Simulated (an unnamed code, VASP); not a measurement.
## Two plane-wave programs on CuO3

```
Cu O
1.0
     3.25907    0.00000    0.00000
     0.00000    3.25907    0.00000
     0.00000    0.00000    3.25907
Cu O
1 3
Direct
  0.00000 0.00000 0.00000
  0.00000 0.50000 0.50000
  0.50000 0.00000 0.50000
  0.50000 0.50000 0.00000
```

Alike in both runs: task relaxation of cell and atoms; functional PBE; k mesh 14 × 14 × 14; occupations gaussian, width 0.1 eV; collinear spin.

```csv
,VASP,unnamed code
version,VASP 6.6.1,unnamed code
potentials or method,"VASP PAW PBE potentials, release 64 (Cu, O)","scalar-relativistic, plane waves, PAW"
plane-wave cutoff (eV),600,420
valence electrons in the cell,29,37
```

```tsv
	VASP	unnamed code	unnamed code less VASP
gap on the k mesh at the Fermi level, each at its own relaxed structure (eV)	none	none	-
net moment per atom (μB)	0.00	1.25	+1.250
size of the moment on the site where the two differ most (μB)	0.00	1.45	+1.445
relaxed volume (Å³/atom)	8.74	9.52	+0.780
relaxed length of the cell vector where the two differ most in proportion (Å)	3.270	3.364	+0.0945
```

The net moments are unlike, so the other rows may belong to different states. Site moments also hang on the region over which each program counts them. A gap of «none» marks a metal or a gap that the smearing closes. VASP's potentials hold 29 valence electrons a cell and the unnamed code's 37, so a difference there can come from the potentials and not from the codes.

How long it took:

|  | VASP | unnamed code |
| --- | --- | --- |
| wall time | not given | 205 s |
| run on | 1 core | 1 thread |
| processor | virtual AMD Turin | Intel Xeon Platinum 8259CL (Skylake/Cascade Lake) |
| launch command | `mpirun -np 1 vasp_std > vasp.out` | `dft run input.yaml --threads 1 --pin off --max-ram 2560MiB --backend cpu --events-out ev --progress --plain --runs-dir out` |

Each run was timed once on a shared host, so it is rough. The unnamed code's time covers its whole relaxation, of 8 steps. The unnamed code was a development build.
